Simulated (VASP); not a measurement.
# InPd (Pmm2) in VASP: further runs

InPd is run at these levels: PBE; tasks: single point.

All numbers are computed with VASP 6.6.1; they aren't measurements. Logs are shortened: lines on timing, memory, paths and dates and some standing lists are left out, and cuts for length are marked.

### Step 1. The cell of the first run

It takes space group Pmm2 (No. 25, orthorhombic). Conventional cell: a = 3.190 Å, b = 3.537 Å, c = 3.190 Å, α = 90.00°, β = 90.00°, γ = 90.00°. In (site symmetry mm2) has 8 Pd at 2.85 to 2.89 Å and 6 In at 3.19 to 3.54 Å within 3.8 Å. Within 3.8 Å of Pd (site symmetry mm2) lie 8 In at 2.85 to 2.89 Å and 6 Pd at 3.19 to 3.54 Å.

### Step 2. Single point, PBE (atoms displaced along a vibrational mode, the cell strained)

File INCAR:

```
SYSTEM = InPd
PREC = Accurate
ENCUT = 520
EDIFF = 1E-6
ISMEAR = 0
SIGMA = 0.15
LREAL = .FALSE.
LASPH = .TRUE.
NELM = 60
ALGO = Fast
ISIF = 2
LWAVE = .FALSE.
LCHARG = .FALSE.
GGA = PE
NBANDS = 18
```

File KPOINTS:

```
regular mesh
0
G
  14 14 14
  0 0 0
```

File POSCAR:

```
InPd
1.0
    3.1895793701      0.0000000000      0.0000000000
    0.0000000000      3.1895793701      0.0000000000
    0.0000000000      0.0000000000      3.5366320477
In Pd
1 1
Direct
   -0.0053840416      0.0000000000      0.0000000000
    0.5058089164      0.5000000000      0.5000000000
```

Potentials or basis: VASP PAW PBE potentials, release 64 (In_d, Pd).

Launch:

```
cat potpaw_PBE.64/In_d/POTCAR potpaw_PBE.64/Pd/POTCAR > POTCAR
mpirun -np 1 vasp_std > vasp.out
```

OUTCAR:

```text
SYSTEM = InPd
   PREC = Accurate
   ENCUT = 520
   EDIFF = 1E-6
   ISMEAR = 0
   LREAL = .FALSE.
   LASPH = .TRUE.
   NELM = 60
   ISIF = 2
   GGA = PE

 ion  position               nearest neighbor table
   1  0.995  0.000  0.000-   2 2.85   2 2.85   2 2.85   2 2.85   2 2.89   2 2.89   2 2.89   2 2.89

   2  0.506  0.500  0.500-   1 2.85   1 2.85   1 2.85   1 2.85   1 2.89   1 2.89   1 2.89   1 2.89

  LATTYP: Found a simple tetragonal cell.
 ALAT       =     3.1895793701
 C/A-ratio  =     1.1088082902

  Lattice vectors:

 A1 = (   3.1895793701,   0.0000000000,   0.0000000000)
 A2 = (   0.0000000000,   3.1895793701,   0.0000000000)
 A3 = (   0.0000000000,   0.0000000000,   3.5366320477)

Analysis of symmetry for initial positions (statically):
=====================================================================
 Subroutine PRICEL returns:
 Original cell was already a primitive cell.

 Routine SETGRP: Setting up the symmetry group for a
 simple tetragonal supercell.

 Subroutine GETGRP returns: Found  4 space group operations
 (whereof  4 operations were pure point group operations)
 out of a pool of 16 trial point group operations.

The static configuration has the point symmetry C_2v.

Analysis of symmetry for dynamics (positions and initial velocities):
=====================================================================
 Subroutine PRICEL returns:
 Original cell was already a primitive cell.

 Routine SETGRP: Setting up the symmetry group for a
 simple tetragonal supercell.

 Subroutine GETGRP returns: Found  4 space group operations
 (whereof  4 operations were pure point group operations)
 out of a pool of 16 trial point group operations.

The dynamic configuration has the point symmetry C_2v.

 Subroutine INISYM returns: Found  4 space group operations
 (whereof  4 operations are pure point group operations),
 and found     1 'primitive' translations

----------------------------------------------------------------------------------------

                                     Primitive cell

  volume of cell :      35.9796

  direct lattice vectors                    reciprocal lattice vectors
     3.189579370  0.000000000  0.000000000     0.313520964  0.000000000  0.000000000
     0.000000000  3.189579370  0.000000000     0.000000000  0.313520964  0.000000000
     0.000000000  0.000000000  3.536632048     0.000000000  0.000000000  0.282754888

  length of vectors
     3.189579370  3.189579370  3.536632048     0.313520964  0.313520964  0.282754888

  position of ions in fractional coordinates (direct lattice)
     0.994615958  0.000000000  0.000000000
     0.505808916  0.500000000  0.500000000

  ion indices of the primitive-cell ions
   primitive index   ion index
                 1           1
                 2           2

----------------------------------------------------------------------------------------

 KPOINTS: regular mesh

Automatic generation of k-mesh.
 Grid dimensions read from file:
 generate k-points for:   14   14   14

 Generating k-lattice:

  Cartesian coordinates                     Fractional coordinates (reciprocal lattice)
     0.022394355  0.000000000  0.000000000     0.071428571  0.000000000  0.000000000
     0.000000000  0.022394355  0.000000000     0.000000000  0.071428571  0.000000000
     0.000000000  0.000000000  0.020196778     0.000000000  0.000000000  0.071428571

  Length of vectors
     0.022394355  0.022394355  0.020196778

  Shift w.r.t. Gamma in fractional coordinates (k-lattice)
     0.000000000  0.000000000  0.000000000

 Subroutine IBZKPT returns following result:
 ===========================================

 Found    512 irreducible k-points:

 Following reciprocal coordinates:
            Coordinates               Weight
  0.000000  0.000000  0.000000      1.000000
  0.071429  0.000000  0.000000      2.000000
  0.000000  0.071429  0.000000      2.000000
  0.142857  0.000000  0.000000      2.000000
  0.000000  0.142857  0.000000      2.000000
  0.214286  0.000000  0.000000      2.000000
[... 16 lines left out ...]
  0.357143  0.071429  0.000000      4.000000
 -0.071429  0.357143  0.000000      4.000000
 [... further k-points ...]
   k-points           NKPTS =    512   k-points in BZ     NKDIM =    512   number of bands    NBANDS=     18
   number of dos      NEDOS =    301   number of ions     NIONS =      2
   total plane-waves  NPLWV =  16128
   dimension x,y,z NGX =    24 NGY =   24 NGZ =   28
   dimension x,y,z NGXF=    48 NGYF=   48 NGZF=   56
   ions per type =               1   1
   NGX,Y,Z   is equivalent  to a cutoff of  12.51, 12.51, 13.16 a.u.
   NGXF,Y,Z  is equivalent  to a cutoff of  25.02, 25.02, 26.32 a.u.
 SYSTEM =  InPd
   PREC   = accura    normal or accurate (medium, high low for compatibility)
   ISTART =      0    job   : 0-new  1-cont  2-samecut
   ICHARG =      2    charge: 1-file 2-atom 10-const
   ISPIN  =      1    spin polarized calculation?
   LNONCOLLINEAR =      F non collinear calculations
   LSORBIT =      F    spin-orbit coupling
   LASPH  =      T    aspherical Exc in radial PAW
   ENCUT  =  520.0 eV  38.22 Ry    6.18 a.u.   5.93  5.93  6.58*2*pi/ulx,y,z
   NELM   =     60;   NELMIN=  2; NELMDL= -5     # of ELM steps
   EDIFF  = 0.1E-05   stopping-criterion for ELM
   LREAL  =      F    real-space projection
   EDIFFG = 0.1E-04   stopping-criterion for IOM
   NSW    =      0    number of steps for IOM
   IBRION =     -1    ionic relax: 0-MD 1-quasi-New 2-CG
   NFREE  =      0    steps in history (QN), initial steepest desc. (CG)
   ISIF   =      2    stress and relaxation
   ISYM   =      2    0-nonsym 1-usesym 2-fastsym
   POTIM  = 0.5000    time-step for ionic-motion
   TEBEG  =    0.0;   TEEND  =   0.0 temperature during run
   PSTRESS=    0.0 pullay stress
   NELECT =      23.0000    total number of electrons
   NUPDOWN=      -1.0000    fix difference up-down
   EMIN   =  10.00;   EMAX   =-10.00  energy-range for DOS
   EFERMI =   0.00;   METHOD = LEGACY
   ISMEAR =     0;   SIGMA  =   0.15  broadening in eV -4-tet -1-fermi 0-gaus
   EFERMI_NEDOS =   21; number of points for ismear=-14 and -15
   IALGO  =     68    algorithm
   IMIX   =      4    mixing-type and parameters
     AMIX     =   0.40;   BMIX     =  1.00
     AMIX_MAG =   1.60;   BMIX_MAG =  1.00
  volume/ion in A,a.u.               =      17.99       121.40
  Fermi-wavevector in a.u.,A,eV,Ry     =   1.410258  2.665001 27.059639  1.988827
  Thomas-Fermi vector in A             =   2.532230
   LORBIT       =      0    0 simple, 1 ext, 2 COOP (PROOUT), +10 PAW based schemes
   GGA     = PE    functional components
   LHFCALC =     F    Hartree Fock is set to
   AEXX    =    0.0000 exact exchange contribution
   IVDW    =     0    specifies the selected vdW correction
   LEPSILON=     F    determine dielectric tensor
   LRPA    =     F    only Hartree local field effects (RPA)
 non-spin polarized calculation
 RMM-DIIS sequential band-by-band and
 Gauss-broadening in eV      SIGMA  =   0.15
  energy-cutoff  :      520.00
  volume of cell :       35.98
 maximum number of plane-waves:       996
   NGX = 11   NGY = 11   NGZ = 13

 number of electron      23.0000003 magnetization

 Free energy of the ion-electron system (eV)
  ---------------------------------------------------
  ext. energy  EPLUGINS =         0.00000000
  ---------------------------------------------------
  free energy    TOTEN  =        -8.72931158 eV

  energy without entropy =       -8.71979668  energy(sigma->0) =       -8.72455413

 E-fermi :  10.1170     XC(G=0): -12.0785

 val. band max:       10.1133092968   @ k =   0.3571   0.0714   0.2143
 cond. band min:      10.1259593807   @ k =  -0.2143   0.3571   0.0000
 fundamental gap:      0.0126500840
 Fermi energy:        10.1170151248

 k-point     1 :       0.0000    0.0000    0.0000
  band No.  band energies     occupation
      1      -4.9141      2.00000
      2      -4.7830      2.00000
      3      -4.4593      2.00000
      4      -4.4590      2.00000
      5      -4.4081      2.00000
      6       0.2233      2.00000
[... 10 lines left out ...]
     17      21.1236      0.00000
     18      25.0443      0.00000

 k-point     2 :       0.0714    0.0000    0.0000
  band No.  band energies     occupation
      1      -4.8991      2.00000
      2      -4.7742      2.00000
      3      -4.4666      2.00000
      4      -4.4575      2.00000
      5      -4.4152      2.00000
      6       0.3075      2.00000
[... 10 lines left out ...]
     17      21.8309      0.00000
     18      25.0598      0.00000

 k-point     3 :       0.0000    0.0714    0.0000
  band No.  band energies     occupation
      1      -4.8991      2.00000
      2      -4.7742      2.00000
      3      -4.4669      2.00000
      4      -4.4572      2.00000
      5      -4.4152      2.00000
      6       0.3075      2.00000
[... 10 lines left out ...]
     17      21.8390      0.00000
     18      25.0589      0.00000

 k-point     4 :       0.1429    0.0000    0.0000
  band No.  band energies     occupation
      1      -4.8637      2.00000
      2      -4.7428      2.00000
      3      -4.4878      2.00000
      4      -4.4524      2.00000
      5      -4.4350      2.00000
      6       0.5598      2.00000
[... 375 lines left out ...]
      4      -4.5066      2.00000
      5      -4.4462      2.00000
      6       1.6403      2.00000
[... 10 lines left out ...]
     17      23.0482      0.00000
     18      23.6580      0.00000

 k-point    23 :       0.3571    0.0714    0.0000
  band No.  band energies     occupation
      1      -4.7671      2.00000
      2      -4.5830      2.00000
      3      -4.5365      2.00000
      4      -4.5175      2.00000
      5      -4.4399      2.00000
      6       2.3700      2.00000
[... 10 lines left out ...]
     17      21.6296      0.00000
     18      22.2676      0.00000

 k-point    24 :      -0.0714    0.3571    0.0000
  band No.  band energies     occupation
      1      -4.7672      2.00000
      2      -4.5832      2.00000
      3      -4.5367      2.00000
      4      -4.5173      2.00000
      5      -4.4399      2.00000
      6       2.3705      2.00000
[... 10 lines left out ...]
     17      21.6278      0.00000
     18      22.2668      0.00000

 [... further k-points ...]
[... 5 lines left out ...]
  --------------------------------------------------------------------------------------
  -------------------------------------------------------------------------------------
  Total        0.3165585      0.3250540     -0.2264855      0.0000000      0.0000000      0.0000000
  in kB       14.0963864     14.4746959    -10.0854254      0.0000000      0.0000000      0.0000000
  external PRESSURE =       6.1618857 kB  Pullay stress =       0.0000000 kB

 VOLUME and BASIS-vectors are now :
 -----------------------------------------------------------------------------
  energy-cutoff  :      520.00
  volume of cell :       35.98
      direct lattice vectors                 reciprocal lattice vectors
     3.189579370  0.000000000  0.000000000     0.313520964  0.000000000  0.000000000
     0.000000000  3.189579370  0.000000000     0.000000000  0.313520964  0.000000000
     0.000000000  0.000000000  3.536632048     0.000000000  0.000000000  0.282754888

 POSITION                                       TOTAL-FORCE (eV/Angst)
 -----------------------------------------------------------------------------------
      3.17241      0.00000      0.00000         0.115074      0.000000      0.000000
      1.61332      1.59479      1.76832        -0.115074      0.000000      0.000000
 -----------------------------------------------------------------------------------
    total drift:                                0.000211      0.000000     -0.000002

  FREE ENERGIE OF THE ION-ELECTRON SYSTEM (eV)
  ---------------------------------------------------
  free  energy   TOTEN  =        -8.7293115817 eV

  energy  without entropy=       -8.7197966765  energy(sigma->0) =       -8.72455413
```

Run time: 2.3 min. Hardware: 1 thread of Oxide Virtual Turin-like, shared host; peak memory 0.4 GiB.

Results:

* Free energy: -8.7293 eV
* Pressure: 0.6 GPa
* Largest force: 0.115 eV/Å
* Band gap on the k mesh: zero (an odd number of electrons rules out a gap without spin polarisation)

Forces in eV/Å, atoms in the order of the input:
```
In   0.115  0.000  0.000
Pd  -0.115  0.000  0.000
```

Levels at points of the mesh, in eV from the Fermi level:
| k point | band 9 | band 10 | band 11 | band 12 | band 13 | band 14 | band 15 | band 16 |
| --- | --- | --- | --- | --- | --- | --- | --- | --- |
| (0.00, 0.00, 0.00) | -2.29 | -2.29 | -2.05 | 2.40 | 5.10 | 5.11 | 7.83 | 10.99 |
| (0.50, 0.00, 0.00) | -3.57 | -2.96 | -2.35 | -0.79 | 8.22 | 8.63 | 8.97 | 10.34 |
| (0.00, 0.50, 0.00) | -3.57 | -2.96 | -2.35 | -0.79 | 8.24 | 8.63 | 8.96 | 10.31 |
| (0.50, 0.50, 0.00) | -2.84 | -1.93 | -1.92 | -1.46 | 1.63 | 3.05 | 8.06 | 10.22 |
| (0.00, 0.00, 0.50) | -2.98 | -2.98 | -2.11 | -1.78 | 9.43 | 9.47 | 10.18 | 11.09 |
| (0.50, 0.00, 0.50) | -2.57 | -2.48 | -2.12 | -1.82 | 1.07 | 2.14 | 10.02 | 11.63 |
| (0.00, 0.50, 0.50) | -2.58 | -2.47 | -2.12 | -1.82 | 1.08 | 2.14 | 10.02 | 11.63 |
| (0.50, 0.50, 0.50) | -1.85 | -1.44 | -0.13 | 3.69 | 3.75 | 3.76 | 3.83 | 3.92 |

Caveat: the cell differs from its parent crystal (atoms displaced along a vibrational mode, the cell strained); spin-orbit coupling is left out, which moves the levels of the heavy elements.

### Step 3. Single point, PBE (atoms displaced along a vibrational mode, the cell strained)

File INCAR:

```
PREC = Accurate
ENCUT = 520
EDIFF = 1E-6
ISMEAR = 0
SIGMA = 0.15
LREAL = False
LASPH = True
NELM = 60
ALGO = Fast
ISIF = 2
LWAVE = False
LCHARG = False
GGA = PE
NBANDS = 18
```

File KPOINTS:

```
regular mesh
0
Gamma
  14 14 14
```

File POSCAR:

```
InPd
1.0
    3.4209478219      0.0000000000      0.0000000000
    0.0000000000      3.4209478219      0.0000000000
    0.0000000000      0.0000000000      3.0738951443
In Pd
1 1
Direct
   -0.0161521247      0.0000000000      0.0000000000
    0.5174267493      0.5000000000      0.5000000000
```

Potentials or basis: VASP PAW PBE potentials, release 64 (In_d, Pd).

Launch:

```
cat potpaw_PBE.64/In_d/POTCAR potpaw_PBE.64/Pd/POTCAR > POTCAR
mpirun -np 1 vasp_std > vasp.out
```

It took 3.1 min on 1 thread of Oxide Virtual Turin-like, shared host; peak memory 0.4 GiB.

The run converged. Its results:

```
Free energy            : -8.6965 eV
Pressure               : 1.3 GPa
Largest force          : 0.435 eV/Å
Band gap on the k mesh : zero (an odd number of electrons rules out a gap without spin polarisation)
```

Forces in eV/Å, atoms in the order of the input:
```
In   0.435  0.000  0.000
Pd  -0.435  0.000  0.000
```

Stress tensor (GPa, compression positive):
```
-0.38  0.00  0.00
 0.00  0.10  0.00
 0.00  0.00  4.17
```

Levels at points of the mesh, in eV from the Fermi level:
| k point | band 8 | band 9 | band 10 | band 11 | band 12 | band 13 | band 14 | band 15 | band 16 | band 17 |
| --- | --- | --- | --- | --- | --- | --- | --- | --- | --- | --- |
| (0.00, 0.00, 0.00) | -3.70 | -2.43 | -2.13 | -2.13 | 3.20 | 3.25 | 6.25 | 8.07 | 9.67 | 12.05 |
| (0.50, 0.00, 0.00) | -3.82 | -3.41 | -2.75 | -2.19 | -1.46 | 8.13 | 8.91 | 9.44 | 10.66 | 11.46 |
| (0.00, 0.50, 0.00) | -3.81 | -3.39 | -2.76 | -2.17 | -1.49 | 7.85 | 9.25 | 9.29 | 10.72 | 11.61 |
| (0.50, 0.50, 0.00) | -2.59 | -2.55 | -2.41 | -2.39 | -1.92 | 0.86 | 1.65 | 10.87 | 12.47 | 12.49 |
| (0.00, 0.00, 0.50) | -3.54 | -3.41 | -3.38 | -2.47 | -0.45 | 8.75 | 9.16 | 9.69 | 9.78 | 10.05 |
| (0.50, 0.00, 0.50) | -2.87 | -2.68 | -2.31 | -1.78 | -1.61 | 1.45 | 2.83 | 8.66 | 10.53 | 10.91 |
| (0.00, 0.50, 0.50) | -2.89 | -2.78 | -2.28 | -1.74 | -1.62 | 1.46 | 2.84 | 8.69 | 10.56 | 10.95 |
| (0.50, 0.50, 0.50) | -4.69 | -1.84 | -1.49 | -0.10 | 3.21 | 3.60 | 3.80 | 4.01 | 4.65 | 4.77 |

Caveat: the cell differs from its parent crystal (atoms displaced along a vibrational mode, the cell strained); spin-orbit coupling is left out, which moves the levels of the heavy elements.
